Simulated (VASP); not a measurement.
# LiZnF3 (C2/m) in VASP: single point with PBE

Aim: the single point of LiZnF3 with PBE.

Program: VASP 6.6.1. These are calculated values, not measurements. Logs are shortened: lines on timing, memory, paths and dates and some standing lists are left out, and cuts for length are marked.

## (1) The cell of the first run

Symmetry: C2/m, No. 12, monoclinic system. Conventional cell: a = 5.723 Å, b = 5.905 Å, c = 3.962 Å, α = 90.00°, β = 96.36°, γ = 90.00°. Within 2.7 Å of Li (site symmetry 2/m) lie 4 F at 2.06 Å. Zn (site symmetry 2/m) has 6 F at 1.98 to 2.06 Å within 2.6 Å. F (site symmetry -1) has 2 Li at 2.06 Å and 2 Zn at 2.06 Å and 8 F at 2.74 to 2.96 Å within 3.0 Å. F (site symmetry 2/m) has 2 Zn at 1.98 Å within 2.6 Å.

The cell was generated, and may not be a known phase.

## (2) Single point, PBE

INCAR

```
PREC     = Accurate       # precision mode
ENCUT    = 750            # plane-wave cutoff, eV
EDIFF    = 1E-6           # SCF threshold, eV
ISMEAR   = 0              # smearing method
SIGMA    = 0.1            # smearing width, eV
LREAL    = False          # projectors in reciprocal space
LASPH    = True           # aspherical terms in the spheres
NELM     = 120            # most SCF steps
ALGO     = Normal         # electronic algorithm
ISIF     = 2              # what is computed and relaxed
LWAVE    = False          # write WAVECAR
LCHARG   = False          # write CHGCAR
GGA      = PE             # functional
NBANDS   = 26             # bands
GGA_COMPAT= False
```

KPOINTS

```
Automatic mesh
0
Gamma
  4 4 4
```

POSCAR

```
LiZnF3
1.0
    2.8612921134     -2.9526511470      0.0000000000
    2.8612921134      2.9526511470      0.0000000000
   -0.4392275607      0.0000000000      3.9379419315
Li Zn F
1 1 3
Direct
    0.0000000000      0.0000000000      0.0000000000
    0.5000000000      0.5000000000      0.0000000000
    0.0000000000      0.5000000000      0.0000000000
    0.5000000000      0.0000000000      0.0000000000
    0.5000000000      0.5000000000      0.5000000000
```

Potentials or basis: VASP PAW PBE potentials, release 64 (Li_sv, Zn, F).

Started as:

```
$ cat potpaw_PBE.64/Li_sv/POTCAR potpaw_PBE.64/Zn/POTCAR potpaw_PBE.64/F/POTCAR > POTCAR
$ mpirun -np 1 vasp_std > vasp.out
```

OUTCAR:

```text
PREC = Accurate
   ENCUT = 750
   EDIFF = 1E-6
   ISMEAR = 0
   LREAL = False
   LASPH = True
   NELM = 120
   ISIF = 2
   GGA = PE

 ion  position               nearest neighbor table
   1  0.000  0.000  0.000-   3 2.06   4 2.06   3 2.06   4 2.06
   2  0.500  0.500  0.000-   5 1.98   5 1.98   3 2.06   4 2.06   4 2.06   3 2.06
   3  0.000  0.500  0.000-   1 2.06   2 2.06   1 2.06   2 2.06
   4  0.500  0.000  0.000-   1 2.06   2 2.06   2 2.06   1 2.06
   5  0.500  0.500  0.500-   2 1.98   2 1.98

  LATTYP: Found a base centered monoclinic cell.
 ALAT       =     5.7225842268
 B/A-ratio  =     1.0319292928
 C/A-ratio  =     0.6924076952
 COS(beta)  =    -0.1108499507

  Lattice vectors:

 A1 = (   2.8612921134,  -2.9526511470,   0.0000000000)
 A2 = (   2.8612921134,   2.9526511470,   0.0000000000)
 A3 = (  -0.4392275607,   0.0000000000,   3.9379419315)

Analysis of symmetry for initial positions (statically):
=====================================================================
 Subroutine PRICEL returns:
 Original cell was already a primitive cell.

 Routine SETGRP: Setting up the symmetry group for a
 base centered monoclinic supercell.

 Subroutine GETGRP returns: Found  4 space group operations
 (whereof  4 operations were pure point group operations)
 out of a pool of  4 trial point group operations.

The static configuration has the point symmetry C_2h.

Analysis of symmetry for dynamics (positions and initial velocities):
=====================================================================
 Subroutine PRICEL returns:
 Original cell was already a primitive cell.

 Routine SETGRP: Setting up the symmetry group for a
 base centered monoclinic supercell.

 Subroutine GETGRP returns: Found  4 space group operations
 (whereof  4 operations were pure point group operations)
 out of a pool of  4 trial point group operations.

The dynamic configuration has the point symmetry C_2h.

 Subroutine INISYM returns: Found  4 space group operations
 (whereof  4 operations are pure point group operations),
 and found     1 'primitive' translations

----------------------------------------------------------------------------------------

                                     Primitive cell

  volume of cell :      66.5386

  direct lattice vectors                    reciprocal lattice vectors
     2.861292113 -2.952651147  0.000000000     0.174746227 -0.169339341  0.019490729
     2.861292113  2.952651147  0.000000000     0.174746227  0.169339341  0.019490729
    -0.439227561  0.000000000  3.937941932     0.000000000  0.000000000  0.253939753

  length of vectors
     4.111586233  4.111586233  3.962361355     0.244114614  0.244114614  0.253939753

  position of ions in fractional coordinates (direct lattice)
     0.000000000  0.000000000  0.000000000
     0.500000000  0.500000000  0.000000000
     0.000000000  0.500000000  0.000000000
     0.500000000  0.000000000  0.000000000
     0.500000000  0.500000000  0.500000000

  ion indices of the primitive-cell ions
   primitive index   ion index
                 1           1
                 2           2
                 3           3
                 4           4
                 5           5

----------------------------------------------------------------------------------------

 KPOINTS: Automatic mesh

Automatic generation of k-mesh.
 Grid dimensions read from file:
 generate k-points for:    4    4    4

 Generating k-lattice:

  Cartesian coordinates                     Fractional coordinates (reciprocal lattice)
     0.043686557 -0.042334835  0.004872682     0.250000000  0.000000000 -0.000000000
     0.043686557  0.042334835  0.004872682     0.000000000  0.250000000 -0.000000000
     0.000000000  0.000000000  0.063484938     0.000000000  0.000000000  0.250000000

  Length of vectors
     0.061028653  0.061028653  0.063484938

  Shift w.r.t. Gamma in fractional coordinates (k-lattice)
     0.000000000  0.000000000  0.000000000

 Subroutine IBZKPT returns following result:
 ===========================================

 Found     24 irreducible k-points:

 Following reciprocal coordinates:
            Coordinates               Weight
  0.000000  0.000000  0.000000      1.000000
  0.250000  0.000000  0.000000      4.000000
  0.500000  0.000000  0.000000      2.000000
  0.250000  0.250000  0.000000      2.000000
  0.500000  0.250000  0.000000      4.000000
 -0.250000  0.250000  0.000000      2.000000
[... 16 lines left out ...]
 -0.250000  0.250000  0.500000      2.000000
  0.500000  0.500000  0.500000      1.000000
   k-points           NKPTS =     24   k-points in BZ     NKDIM =     24   number of bands    NBANDS=     26
   number of dos      NEDOS =    301   number of ions     NIONS =      5
   total plane-waves  NPLWV =  57600
   dimension x,y,z NGX =    40 NGY =   40 NGZ =   36
   dimension x,y,z NGXF=    80 NGYF=   80 NGZF=   72
   ions per type =               1   1   3
   NGX,Y,Z   is equivalent  to a cutoff of  16.17, 16.17, 15.10 a.u.
   NGXF,Y,Z  is equivalent  to a cutoff of  32.35, 32.35, 30.21 a.u.
 SYSTEM =  unknown system
   PREC   = accura    normal or accurate (medium, high low for compatibility)
   ISTART =      0    job   : 0-new  1-cont  2-samecut
   ICHARG =      2    charge: 1-file 2-atom 10-const
   ISPIN  =      1    spin polarized calculation?
   LNONCOLLINEAR =      F non collinear calculations
   LSORBIT =      F    spin-orbit coupling
   LASPH  =      T    aspherical Exc in radial PAW
   ENCUT  =  750.0 eV  55.12 Ry    7.42 a.u.   9.18  9.18  8.85*2*pi/ulx,y,z
   NELM   =    120;   NELMIN=  2; NELMDL= -5     # of ELM steps
   EDIFF  = 0.1E-05   stopping-criterion for ELM
   LREAL  =      F    real-space projection
   EDIFFG = 0.1E-04   stopping-criterion for IOM
   NSW    =      0    number of steps for IOM
   IBRION =     -1    ionic relax: 0-MD 1-quasi-New 2-CG
   NFREE  =      0    steps in history (QN), initial steepest desc. (CG)
   ISIF   =      2    stress and relaxation
   ISYM   =      2    0-nonsym 1-usesym 2-fastsym
   POTIM  = 0.5000    time-step for ionic-motion
   TEBEG  =    0.0;   TEEND  =   0.0 temperature during run
   PSTRESS=    0.0 pullay stress
   NELECT =      36.0000    total number of electrons
   NUPDOWN=      -1.0000    fix difference up-down
   EMIN   =  10.00;   EMAX   =-10.00  energy-range for DOS
   EFERMI =   0.00;   METHOD = LEGACY
   ISMEAR =     0;   SIGMA  =   0.10  broadening in eV -4-tet -1-fermi 0-gaus
   EFERMI_NEDOS =   21; number of points for ismear=-14 and -15
   IALGO  =     38    algorithm
   IMIX   =      4    mixing-type and parameters
     AMIX     =   0.40;   BMIX     =  1.00
     AMIX_MAG =   1.60;   BMIX_MAG =  1.00
  volume/ion in A,a.u.               =      13.31        89.80
  Fermi-wavevector in a.u.,A,eV,Ry     =   1.333986  2.520867 24.211804  1.779517
  Thomas-Fermi vector in A             =   2.462802
   LORBIT       =      0    0 simple, 1 ext, 2 COOP (PROOUT), +10 PAW based schemes
   GGA     = PE    functional components
   LHFCALC =     F    Hartree Fock is set to
   AEXX    =    0.0000 exact exchange contribution
   IVDW    =     0    specifies the selected vdW correction
   LEPSILON=     F    determine dielectric tensor
   LRPA    =     F    only Hartree local field effects (RPA)
 non-spin polarized calculation
 Gauss-broadening in eV      SIGMA  =   0.10
  energy-cutoff  :      750.00
  volume of cell :       66.54
 maximum number of plane-waves:      3122
 NGX is ok and might be reduce to    40

 number of electron      36.0000003 magnetization

 Free energy of the ion-electron system (eV)
  ---------------------------------------------------
  ext. energy  EPLUGINS =         0.00000000
  ---------------------------------------------------
  free energy    TOTEN  =       -20.55294883 eV

  energy without entropy =      -20.55294883  energy(sigma->0) =      -20.55294883

 E-fermi :  -0.9661     XC(G=0):  -8.5584

 val. band max:       -1.3770796600   @ k =   0.5000   0.5000   0.5000
 cond. band min:       1.8974937274   @ k =   0.0000   0.0000   0.0000
 fundamental gap:      3.2745733874
 Fermi energy:        -0.9661002528

 k-point     1 :       0.0000    0.0000    0.0000
  band No.  band energies     occupation
      1     -45.5657      2.00000
      2     -23.5201      2.00000
      3     -23.0573      2.00000
      4     -22.1108      2.00000
      5      -6.3002      2.00000
      6      -6.2916      2.00000
[... 18 lines left out ...]
     25      13.2608      0.00000
     26      14.2093      0.00000

 k-point     2 :       0.2500    0.0000    0.0000
  band No.  band energies     occupation
      1     -45.5653      2.00000
      2     -23.4440      2.00000
      3     -23.1066      2.00000
      4     -22.1265      2.00000
      5      -6.8420      2.00000
      6      -6.1910      2.00000
[... 18 lines left out ...]
     25      13.1216      0.00000
     26      13.5963      0.00000

 k-point     3 :       0.5000    0.0000    0.0000
  band No.  band energies     occupation
      1     -45.5650      2.00000
      2     -23.3235      2.00000
      3     -23.1993      2.00000
      4     -22.1432      2.00000
      5      -7.2791      2.00000
      6      -5.9471      2.00000
[... 18 lines left out ...]
     25      12.2494      0.00000
     26      12.8795      0.00000

 k-point     4 :       0.2500    0.2500    0.0000
  band No.  band energies     occupation
      1     -45.5650      2.00000
      2     -23.3670      2.00000
      3     -23.1514      2.00000
      4     -22.1456      2.00000
      5      -6.9464      2.00000
      6      -6.6639      2.00000
[... 18 lines left out ...]
     25      12.9317      0.00000
     26      13.6283      0.00000

 k-point     5 :       0.5000    0.2500    0.0000
  band No.  band energies     occupation
      1     -45.5646      2.00000
      2     -23.2769      2.00000
      3     -23.2052      2.00000
      4     -22.1673      2.00000
      5      -7.3670      2.00000
      6      -6.6889      2.00000
[... 18 lines left out ...]
     25      12.6381      0.00000
     26      13.5871      0.00000

 k-point     6 :      -0.2500    0.2500    0.0000
  band No.  band energies     occupation
      1     -45.5650      2.00000
      2     -23.3889      2.00000
      3     -23.1271      2.00000
      4     -22.1466      2.00000
      5      -6.9614      2.00000
      6      -6.6740      2.00000
[... 427 lines left out ...]
 k-point    21 :       0.2500    0.2500    0.5000
  band No.  band energies     occupation
      1     -45.5648      2.00000
      2     -23.3198      2.00000
      3     -23.1437      2.00000
      4     -22.0957      2.00000
      5      -7.2846      2.00000
      6      -6.7312      2.00000
[... 18 lines left out ...]
     25      12.1945      0.00000
     26      12.9186      0.00000

 k-point    22 :       0.5000    0.2500    0.5000
  band No.  band energies     occupation
      1     -45.5645      2.00000
      2     -23.2476      2.00000
      3     -23.1990      2.00000
      4     -22.0894      2.00000
      5      -7.6523      2.00000
      6      -6.8988      2.00000
[... 18 lines left out ...]
     25      11.7463      0.00000
     26      12.5250      0.00000

 k-point    23 :      -0.2500    0.2500    0.5000
  band No.  band energies     occupation
      1     -45.5648      2.00000
      2     -23.3392      2.00000
      3     -23.1237      2.00000
      4     -22.0949      2.00000
      5      -7.2922      2.00000
      6      -6.7464      2.00000
[... 18 lines left out ...]
     25      12.2203      0.00000
     26      12.7992      0.00000

 k-point    24 :       0.5000    0.5000    0.5000
  band No.  band energies     occupation
      1     -45.5641      2.00000
      2     -23.2332      2.00000
      3     -23.1936      2.00000
      4     -22.0835      2.00000
      5      -7.9541      2.00000
      6      -6.9929      2.00000
[... 18 lines left out ...]
     25      10.9004      0.00000
     26      11.7178      0.00000

------------------------ aborting loop because EDIFF is reached ----------------------------------------

  FORCE on cell =-STRESS in cart. coord.  units (eV):
  Direction    XX          YY          ZZ          XY          YZ          ZX
  --------------------------------------------------------------------------------------
  -------------------------------------------------------------------------------------
  Total        0.9589021      0.1277817      0.5909545      0.0000000      0.0000000      0.5832036
  in kB       23.0893235      3.0768439     14.2295441      0.0000000      0.0000000     14.0429106
  external PRESSURE =      13.4652372 kB  Pullay stress =       0.0000000 kB

 VOLUME and BASIS-vectors are now :
 -----------------------------------------------------------------------------
  energy-cutoff  :      750.00
  volume of cell :       66.54
      direct lattice vectors                 reciprocal lattice vectors
     2.861292113 -2.952651147  0.000000000     0.174746227 -0.169339341  0.019490729
     2.861292113  2.952651147  0.000000000     0.174746227  0.169339341  0.019490729
    -0.439227561  0.000000000  3.937941932     0.000000000  0.000000000  0.253939753

 POSITION                                       TOTAL-FORCE (eV/Angst)
 -----------------------------------------------------------------------------------
      0.00000      0.00000      0.00000        -0.000000     -0.000000      0.000000
      2.86129      0.00000      0.00000         0.000000      0.000000      0.000000
      1.43065      1.47633      0.00000        -0.000000     -0.000000      0.000000
      1.43065     -1.47633      0.00000        -0.000000     -0.000000      0.000000
      2.64168      0.00000      1.96897         0.000000      0.000000      0.000000
 -----------------------------------------------------------------------------------
    total drift:                                0.000000      0.000000     -0.000000

  FREE ENERGIE OF THE ION-ELECTRON SYSTEM (eV)
  ---------------------------------------------------
  free  energy   TOTEN  =       -20.5529488324 eV

  energy  without entropy=      -20.5529488324  energy(sigma->0) =      -20.55294883
```

Wall time 74 s (1 thread of Intel Xeon (Emerald Rapids), shared host); peak memory 0.26 GiB.

What came out:

```yaml
Free_energy: -20.5529 eV
Pressure: 1.3 GPa
Band_gap_on_the_k_mesh: 3.27 eV (least direct gap 4.75 eV)
```

Levels at points of the mesh, in eV from the valence-band top:
```
           k point  band 16  band 17  band 18  band 19  band 20  band 21
(0.00, 0.00, 0.00)    -2.26    -1.50    -1.47     3.27     7.84    11.55
(0.50, 0.00, 0.00)    -2.02    -1.92    -1.48     5.82     7.16    10.77
(0.50, 0.50, 0.00)    -2.01    -1.98    -0.70     7.92     8.24     8.44
(0.00, 0.00, 0.50)    -1.69    -1.31    -1.27     6.29     6.78    11.71
(0.50, 0.00, 0.50)    -1.28    -1.18    -0.17     7.37     8.12     9.20
(0.50, 0.50, 0.50)    -1.15    -0.69     0.00     6.97     8.61     8.95
```

A k mesh can miss the band edges.
